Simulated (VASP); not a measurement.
Runs of VASP 6.6.1 on NbCu. The structure is that of space group Fm-3m (No. 225), or close to it. The cells are those of the table. 

| cell | k mesh | gap on the mesh (eV) | pressure (GPa) |
| --- | --- | --- | --- |
| a = 3.660, b = 3.660, c = 3.624 Å, angles 60.3, 60.3, 59.3°, 2 atoms | 8 × 8 × 8 | none | -2.5 |
| a = 3.642, b = 3.642, c = 3.624 Å, angles 60.2, 60.2, 59.7°, 2 atoms | 8 × 8 × 8 | none | -1.3 |
| a = 3.624 Å, angles 60.0°, 2 atoms | 8 × 8 × 8 | none | (a) |
| a = 3.605, b = 3.605, c = 3.624 Å, angles 59.8, 59.8, 60.3°, 2 atoms | 8 × 8 × 8 | none | 1.5 |
| a = 3.697, b = 3.697, c = 3.624 Å, angles 60.7, 60.7, 58.7°, 2 atoms | 7 × 7 × 7 | none | -5.0 |
| a = 3.587, b = 3.587, c = 3.624 Å, angles 59.7, 59.7, 60.7°, 2 atoms | 8 × 8 × 8 | none | (b) |

Alike in all rows: task single point; level PBE; potentials or basis VASP PAW PBE potentials, release 64 (Nb_sv, Cu); no spin polarisation; cutoff (eV) 600; smearing fermi-dirac 0.05 eV.

Q: Estimate the missing entries.

A: (a) 0.1; (b) 3.1.

Caveats: the stress differs along the axes, from -10 to -2 GPa (at least some runs); the cell stands under pressure (at least some runs).

A k mesh can miss the band edges, and the runs leave out spin-orbit coupling on Nb.

A gap of «none» marks levels without a gap at the run's occupations.

Time and hardware: 6 timed runs behind this (PBE single point; inputs of 2 atoms) took 19 to 72 s of wall time each (median 35 s), on one MPI rank of Intel Xeon 8481C. Launch command: `mpirun -np 1 vasp_std > vasp.out`. The hosts were shared, so the times are rough.
